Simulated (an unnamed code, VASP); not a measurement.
# One calculation of NbSnSb3, two programs

```
Nb Sn Sb
1.0
     3.03475    1.75211   10.81298
    -3.03475    1.75211   10.81298
     0.00000   -3.50422   10.81298
Nb Sn Sb
2 2 6
Direct
  0.00000 0.00000 0.00000
  0.50000 0.50000 0.50000
  0.75000 0.75000 0.75000
  0.25000 0.25000 0.25000
  0.50000 0.00000 0.00000
  0.00000 0.50000 0.50000
  0.50000 0.50000 0.00000
  0.00000 0.00000 0.50000
  0.50000 0.00000 0.50000
  0.00000 0.50000 0.00000
```

Alike in both runs: functional PBE; k mesh 3 × 3 × 3; occupations gaussian, width 0.1 eV; no spin polarisation.

The unnamed code relaxed the structure, and its values are those at the end. VASP's run is a single point on that final structure, the one shown.

```csv
,VASP,unnamed code
version,VASP 6.6.1,unnamed code
potentials or method,"VASP PAW PBE potentials, release 64 (Nb_sv, Sn_d, Sb)","scalar-relativistic, plane waves, PAW"
plane-wave cutoff (eV),520,420
valence electrons in the cell,84,144
```

|  | VASP | unnamed code | unnamed code less VASP |
| --- | --- | --- | --- |
| gap on the k mesh at the Fermi level (eV) | none | none | - |
| pressure (GPa) | 0.1 | 0.1 | +0.01 |

A gap of «none» marks a metal or a gap that the smearing closes. VASP's potentials hold 84 valence electrons a cell and the unnamed code's 144, so a difference there can come from the potentials and not from the codes.

The k mesh is coarse, so the values compare programs but aren't converged. Spin-orbit coupling is off throughout.

Run times:

- unnamed code: 6.6 min of wall time on 1 thread of an Intel Xeon Platinum 8259CL (Skylake/Cascade Lake), started by `dft run input.yaml --threads 1 --pin off --max-ram 2560MiB --backend cpu --events-out ev --progress --plain --runs-dir out`.

Each run was timed once on a shared host, so it is rough. The unnamed code's time covers its whole relaxation, of 27 steps. The unnamed code was a development build.
